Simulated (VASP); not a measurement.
# TeWSe in VASP: a series of runs

TeWSe is run at these levels: PBE+D3(BJ); tasks: single point.

All numbers are computed with VASP 6.6.1; they aren't measurements. Logs are shortened: lines on timing, memory, paths and dates and some standing lists are left out, and cuts for length are marked.

## Step 1: The cell of the first run

The cell holds a slab with vacuum, 3 atoms: a = 3.341 Å, b = 3.341 Å, c = 32.000 Å, α = 90.00°, β = 90.00°, γ = 120.00°.

## Step 2: Single point, PBE+D3(BJ)

Contents of INCAR:

```
ALGO = Normal
DIPOL = 0.5 0.5 0.500
EDIFF = 1E-6
ENCUT = 400
GGA = PE
GGA_COMPAT = False
IDIPOL = 3
ISIF = 2
ISMEAR = 0
IVDW = 12
LASPH = True
LCHARG = True
LDIPOL = True
LELF = True
LREAL = False
LVACPOTAV = True
LVHAR = True
LWAVE = False
NBANDS = 20
NELM = 120
NELMDL = -8
PREC = Accurate
SIGMA = 0.01
```

Contents of KPOINTS:

```
k-points
0
Gamma
  12 12 1
```

Contents of POSCAR:

```
TeWSe
1.0
    3.3410000000      0.0000000000      0.0000000000
   -1.6705000000      2.8933908740      0.0000000000
    0.0000000000      0.0000000000     32.0000000000
W Se Te
1 1 1
Direct
    0.0000000000      0.0000000000      0.5032505134
    0.3333333333      0.6666666667      0.5538047332
    0.6666666667      0.3333333333      0.4428359832
```

Potentials or basis: VASP PAW PBE potentials, release 64 (W_sv, Se, Te).

Run with:

```
> cat potpaw_PBE.64/W_sv/POTCAR potpaw_PBE.64/Se/POTCAR potpaw_PBE.64/Te/POTCAR > POTCAR
> mpirun -np 1 vasp_std > vasp.out
```

OUTCAR:

```text
EDIFF = 1E-6
   ENCUT = 400
   GGA = PE
   ISIF = 2
   ISMEAR = 0
   IVDW = 12
   LASPH = True
   LREAL = False
   NELM = 120
   NELMDL = -8
   PREC = Accurate
 IVDW          = 12

 ion  position               nearest neighbor table
   1  0.000  0.000  0.503-   2 2.52   2 2.52   2 2.52   3 2.73   3 2.73   3 2.73
   2  0.333  0.667  0.554-   1 2.52   1 2.52   1 2.52
   3  0.667  0.333  0.443-   1 2.73   1 2.73   1 2.73

  LATTYP: Found a hexagonal cell.
 ALAT       =     3.3410000000
 C/A-ratio  =     9.5779706675

  Lattice vectors:

 A1 = (   3.3410000000,   0.0000000000,   0.0000000000)
 A2 = (  -1.6705000000,   2.8933908740,   0.0000000000)
 A3 = (   0.0000000000,   0.0000000000,  32.0000000000)

Analysis of symmetry for initial positions (statically):
=====================================================================
 Subroutine PRICEL returns:
 Original cell was already a primitive cell.

 Routine SETGRP: Setting up the symmetry group for a
 hexagonal supercell.

 Subroutine GETGRP returns: Found  6 space group operations
 (whereof  6 operations were pure point group operations)
 out of a pool of 24 trial point group operations.

The static configuration has the point symmetry C_3v.

Analysis of symmetry for dynamics (positions and initial velocities):
=====================================================================
 Subroutine PRICEL returns:
 Original cell was already a primitive cell.

 Routine SETGRP: Setting up the symmetry group for a
 hexagonal supercell.

 Subroutine GETGRP returns: Found  6 space group operations
 (whereof  6 operations were pure point group operations)
 out of a pool of 24 trial point group operations.

The dynamic configuration has the point symmetry C_3v.

 Subroutine INISYM returns: Found  6 space group operations
 (whereof  6 operations are pure point group operations),
 and found     1 'primitive' translations

----------------------------------------------------------------------------------------

                                     Primitive cell

  volume of cell :     309.3382

  direct lattice vectors                    reciprocal lattice vectors
     3.341000000  0.000000000  0.000000000     0.299311583  0.172807623  0.000000000
    -1.670500000  2.893390874  0.000000000     0.000000000  0.345615246  0.000000000
     0.000000000  0.000000000 32.000000000     0.000000000  0.000000000  0.031250000

  length of vectors
[... 79 lines left out ...]
   LREAL  =      F    real-space projection
   EDIFFG = 0.1E-04   stopping-criterion for IOM
   NSW    =      0    number of steps for IOM
   IBRION =     -1    ionic relax: 0-MD 1-quasi-New 2-CG
   NFREE  =      0    steps in history (QN), initial steepest desc. (CG)
   ISIF   =      2    stress and relaxation
   ISYM   =      2    0-nonsym 1-usesym 2-fastsym
   POTIM  = 0.5000    time-step for ionic-motion
   TEBEG  =    0.0;   TEEND  =   0.0 temperature during run
   PSTRESS=    0.0 pullay stress
   NELECT =      26.0000    total number of electrons
   NUPDOWN=      -1.0000    fix difference up-down
   EMIN   =  10.00;   EMAX   =-10.00  energy-range for DOS
   EFERMI =   0.00;   METHOD = LEGACY
   ISMEAR =     0;   SIGMA  =   0.01  broadening in eV -4-tet -1-fermi 0-gaus
   EFERMI_NEDOS =   21; number of points for ismear=-14 and -15
   IALGO  =     38    algorithm
   IMIX   =      4    mixing-type and parameters
     AMIX     =   0.40;   BMIX     =  1.00
     AMIX_MAG =   1.60;   BMIX_MAG =  1.00
  volume/ion in A,a.u.               =     103.11       695.84
  Fermi-wavevector in a.u.,A,eV,Ry     =   0.717114  1.355149  6.996826  0.514252
  Thomas-Fermi vector in A             =   1.805710
   LORBIT       =      0    0 simple, 1 ext, 2 COOP (PROOUT), +10 PAW based schemes
   GGA     = PE    functional components
   LHFCALC =     F    Hartree Fock is set to
   AEXX    =    0.0000 exact exchange contribution
   IVDW    =    12    specifies the selected vdW correction
   LEPSILON=     F    determine dielectric tensor
   LRPA    =     F    only Hartree local field effects (RPA)
 non-spin polarized calculation
 Gauss-broadening in eV      SIGMA  =   0.01
  energy-cutoff  :      400.00
  volume of cell :      309.34
 maximum number of plane-waves:      5721
 NGX is ok and might be reduce to    24
   NGX = 11   NGY = 11   NGZ =105

 number of electron      26.0000000 magnetization

 dipolmoment           0.000000      0.000000      0.029509 electrons x Angstroem

 Free energy of the ion-electron system (eV)
  ---------------------------------------------------
  ext. energy  EPLUGINS =         0.00000000
  ---------------------------------------------------
  free energy    TOTEN  =       -19.79745565 eV

  energy without entropy =      -19.79745565  energy(sigma->0) =      -19.79745565

 E-fermi :  -1.4401     XC(G=0):  -2.6699

 val. band max:       -1.5150606166   @ k =   0.3333   0.3333   0.0000
 cond. band min:      -1.3950203115   @ k =   0.2500   0.2500   0.0000
 fundamental gap:      0.1200403051
 Fermi energy:        -1.4400767896

 k-point     1 :       0.0000    0.0000    0.0000
  band No.  band energies     occupation
      1     -76.1479      2.00000
      2     -40.3634      2.00000
      3     -40.3212      2.00000
      4     -40.3212      2.00000
      5     -16.5837      2.00000
      6     -15.1701      2.00000
[... 426 lines left out ...]
     19       5.2379      0.00000
     20       5.5348      0.00000

------------------------ aborting loop because EDIFF is reached ----------------------------------------

 Edisp (eV)   -1.12454

 E8    (eV) :    -0.5494

  FORCE on cell =-STRESS in cart. coord.  units (eV):
  Direction    XX          YY          ZZ          XY          YZ          ZX
  --------------------------------------------------------------------------------------
  -------------------------------------------------------------------------------------
  Total       0.96333     0.96333     2.04015    -0.00000     0.00000    -0.00000
  in kB       4.98946     4.98946    10.56669    -0.00000     0.00000    -0.00000
  external pressure =        6.85 kB  Pullay stress =        0.00 kB

 VOLUME and BASIS-vectors are now :
 -----------------------------------------------------------------------------
  energy-cutoff  :      400.00
  volume of cell :      309.34
      direct lattice vectors                 reciprocal lattice vectors
     3.341000000  0.000000000  0.000000000     0.299311583  0.172807623  0.000000000
    -1.670500000  2.893390874  0.000000000     0.000000000  0.345615246  0.000000000
     0.000000000  0.000000000 32.000000000     0.000000000  0.000000000  0.031250000

 POSITION                                       TOTAL-FORCE (eV/Angst)
 -----------------------------------------------------------------------------------
      0.00000      0.00000     16.10402        -0.000000      0.000000     -0.043805
     -0.00000      1.92893     17.72175         0.000000     -0.000000      0.604901
      1.67050      0.96446     14.17075        -0.000000      0.000000     -0.561097
 -----------------------------------------------------------------------------------
    total drift:                                0.000000      0.000000     -0.000287

  FREE ENERGIE OF THE ION-ELECTRON SYSTEM (eV)
  ---------------------------------------------------
  free  energy   TOTEN  =       -20.9219968862 eV

  energy  without entropy=      -20.9219968862  energy(sigma->0) =      -20.92199689

 vacuum level on the upper side and lower side of the slab         2.895         2.342
```

stdout:

```text
POSCAR found type information on POSCAR W SeTe
 POSCAR found :  3 types and       3 ions
 scaLAPACK will be used
 LDA part: xc-table for (Slater+PW92), standard interpolation
 POSCAR, INCAR and KPOINTS ok, starting setup
 FFT: planning ... GRIDC
 FFT: planning ... GRID_SOFT
 FFT: planning ... GRID
 WAVECAR not read
 entering main loop
 -----------------------------------------------------------------------------
|                                                                             |
|           W    W    AA    RRRRR   N    N  II  N    N   GGGG   !!!           |
|           W    W   A  A   R    R  NN   N  II  NN   N  G    G  !!!           |
|           W    W  A    A  R    R  N N  N  II  N N  N  G       !!!           |
|           W WW W  AAAAAA  RRRRR   N  N N  II  N  N N  G  GGG   !            |
|           WW  WW  A    A  R   R   N   NN  II  N   NN  G    G                |
|           W    W  A    A  R    R  N    N  II  N    N   GGGG   !!!           |
|                                                                             |
|     Did not find any points to average over, which means that no vacuum     |
|     field-free region was found. Please increase the size of  your cell     |
|     in the dimension of the dipole correction to obtain accurate            |
|     workfunction values.                                                    |
|                                                                             |
 -----------------------------------------------------------------------------
```

Run time: 2.2 min. Hardware: 1 thread of Intel Xeon 8481C, shared host; peak memory 0.39 GiB.

What came out:

```
Free energy                : -20.9220 eV
Largest force              : 0.605 eV/Å
Band gap on the k mesh     : 0.12 eV (least direct gap 0.35 eV)
Dispersion energy per atom : -0.375 eV
```

Forces on the atoms (eV/Å):
```
W    0.000  0.000 -0.044
Se   0.000  0.000  0.605
Te   0.000  0.000 -0.561
```

Caveat: spin-orbit coupling is left out, which moves the levels of the heavy elements.

## Step 3: Single point, PBE+D3(BJ)

This run uses another cell than the first one.

Contents of INCAR:

```
SYSTEM = TeWSe
PREC = Accurate
ENCUT = 400
EDIFF = 1E-6
ISMEAR = 0
SIGMA = 0.01
LREAL = .FALSE.
LASPH = .TRUE.
NELM = 120
ALGO = Normal
ISIF = 2
LWAVE = .FALSE.
LCHARG = .TRUE.
LDIPOL = .TRUE.
IDIPOL = 3
DIPOL = 0.5 0.5 0.500
GGA = PE
IVDW = 12
LELF = .TRUE.
LVHAR = .TRUE.
LVACPOTAV = .TRUE.
NBANDS = 20
GGA_COMPAT = .FALSE.
NELMDL = -8
```

Contents of KPOINTS:

```
regular mesh
0
G
  12 12 1
  0 0 0
```

Contents of POSCAR:

```
TeWSe
1.0
    3.1740000000      0.0000000000      0.0000000000
   -1.5870000000      2.7487646316      0.0000000000
    0.0000000000      0.0000000000     32.0000000000
W Se Te
1 1 1
Direct
    0.0000000000      0.0000000000      0.5035781723
    0.3333333333      0.6666666667      0.5574922332
    0.6666666667      0.3333333333      0.4391484832
```

Potentials or basis: VASP PAW PBE potentials, release 64 (W_sv, Se, Te).

Run with:

```
> cat potpaw_PBE.64/W_sv/POTCAR potpaw_PBE.64/Se/POTCAR potpaw_PBE.64/Te/POTCAR > POTCAR
> mpirun -np 1 vasp_std > vasp.out
```

OUTCAR:

```text
SYSTEM = TeWSe
   PREC = Accurate
   ENCUT = 400
   EDIFF = 1E-6
   ISMEAR = 0
   LREAL = .FALSE.
   LASPH = .TRUE.
   NELM = 120
   ISIF = 2
   GGA = PE
   IVDW = 12
   NELMDL = -8
 IVDW          = 12

 ion  position               nearest neighbor table
   1  0.000  0.000  0.504-   2 2.52   2 2.52   2 2.52   3 2.76   3 2.76   3 2.76
   2  0.333  0.667  0.557-   1 2.52   1 2.52   1 2.52
   3  0.667  0.333  0.439-   1 2.76   1 2.76   1 2.76

  LATTYP: Found a hexagonal cell.
 ALAT       =     3.1740000000
 C/A-ratio  =    10.0819155640

[... 629 lines left out ...]
  FORCE on cell =-STRESS in cart. coord.  units (eV):
  Direction    XX          YY          ZZ          XY          YZ          ZX
  --------------------------------------------------------------------------------------
  -------------------------------------------------------------------------------------
  Total       4.37384     4.37384    -0.08013     0.00000     0.00000    -0.00000
  in kB      25.10032    25.10032    -0.45985     0.00000     0.00000    -0.00000
  external pressure =       16.58 kB  Pullay stress =        0.00 kB

 VOLUME and BASIS-vectors are now :
 -----------------------------------------------------------------------------
  energy-cutoff  :      400.00
  volume of cell :      279.19
      direct lattice vectors                 reciprocal lattice vectors
     3.174000000  0.000000000  0.000000000     0.315059861  0.181899896  0.000000000
    -1.587000000  2.748764632  0.000000000     0.000000000  0.363799792  0.000000000
     0.000000000  0.000000000 32.000000000     0.000000000  0.000000000  0.031250000

 POSITION                                       TOTAL-FORCE (eV/Angst)
 -----------------------------------------------------------------------------------
      0.00000      0.00000     16.11450         0.000000      0.000000     -0.117087
     -0.00000      1.83251     17.83975        -0.000000      0.000000      0.048894
      1.58700      0.91625     14.05275         0.000000     -0.000000      0.068193
 -----------------------------------------------------------------------------------
    total drift:                                0.000000      0.000000     -0.000056

  FREE ENERGIE OF THE ION-ELECTRON SYSTEM (eV)
  ---------------------------------------------------
  free  energy   TOTEN  =       -20.7349520510 eV

  energy  without entropy=      -20.7349520510  energy(sigma->0) =      -20.73495205

 vacuum level on the upper side and lower side of the slab         3.202         2.518
```

OSZICAR:

```text
N       E                     dE             d eps       ncg     rms          rms(c)
DAV:   1     0.148819822629E+03    0.14882E+03   -0.11632E+04   952   0.799E+02
DAV:   2    -0.760879219672E+01   -0.15643E+03   -0.15135E+03  1060   0.194E+02
DAV:   3    -0.200332771963E+02   -0.12424E+02   -0.12091E+02  1064   0.542E+01
[... 19 lines left out ...]
DAV:  23    -0.195197323441E+02   -0.16286E-04   -0.19143E-07   692   0.189E-03    0.267E-03
DAV:  24    -0.195197488699E+02   -0.16526E-04   -0.45400E-07   772   0.196E-03    0.149E-03
DAV:  25    -0.195197515223E+02   -0.26525E-05   -0.26103E-08   728   0.644E-04    0.955E-04
DAV:  26    -0.195197545117E+02   -0.29893E-05   -0.10310E-07   660   0.141E-03    0.972E-04
DAV:  27    -0.195197548004E+02   -0.28877E-06   -0.97509E-09   644   0.676E-04
   1 F= -.20734952E+02 E0= -.20734952E+02  d E =-.299682E-39
```

stdout:

```text
POSCAR found type information on POSCAR W SeTe
 POSCAR found :  3 types and       3 ions
 scaLAPACK will be used
 LDA part: xc-table for (Slater+PW92), standard interpolation
 POSCAR, INCAR and KPOINTS ok, starting setup
 FFT: planning ... GRIDC
 FFT: planning ... GRID_SOFT
 FFT: planning ... GRID
 WAVECAR not read
 entering main loop
 -----------------------------------------------------------------------------
|                                                                             |
|           W    W    AA    RRRRR   N    N  II  N    N   GGGG   !!!           |
|           W    W   A  A   R    R  NN   N  II  NN   N  G    G  !!!           |
|           W    W  A    A  R    R  N N  N  II  N N  N  G       !!!           |
|           W WW W  AAAAAA  RRRRR   N  N N  II  N  N N  G  GGG   !            |
|           WW  WW  A    A  R   R   N   NN  II  N   NN  G    G                |
|           W    W  A    A  R    R  N    N  II  N    N   GGGG   !!!           |
|                                                                             |
|     Did not find any points to average over, which means that no vacuum     |
|     field-free region was found. Please increase the size of  your cell     |
|     in the dimension of the dipole correction to obtain accurate            |
|     workfunction values.                                                    |
|                                                                             |
 -----------------------------------------------------------------------------
```

Wall time 1.8 min (1 thread of Intel Xeon 8481C, shared host); peak memory 0.38 GiB.

Results:

```yaml
Free_energy: -20.7350 eV
Largest_force: 0.117 eV/Å
Band_gap_on_the_k_mesh: 0.32 eV (least direct gap 0.67 eV)
Dispersion_energy_per_atom: -0.405 eV
```

Forces in eV/Å, atoms in the order of the input:
```
W    0.000  0.000 -0.117
Se   0.000  0.000  0.049
Te   0.000  0.000  0.068
```

Levels at points of the mesh, in eV from the valence-band top:
```
           k point  band 11  band 12  band 13  band 14  band 15  band 16
(0.00, 0.00, 0.00)    -1.65     0.00     0.00     2.21     2.21     3.01
(0.50, 0.00, 0.00)    -2.80    -2.21    -0.15     1.33     2.61     3.82
```

Caveat: spin-orbit coupling is left out, which moves the levels of the heavy elements.

(Continued in part 2 of 2.)

The gap in the log of VASP goes by the Fermi energy; the results here count the filled bands.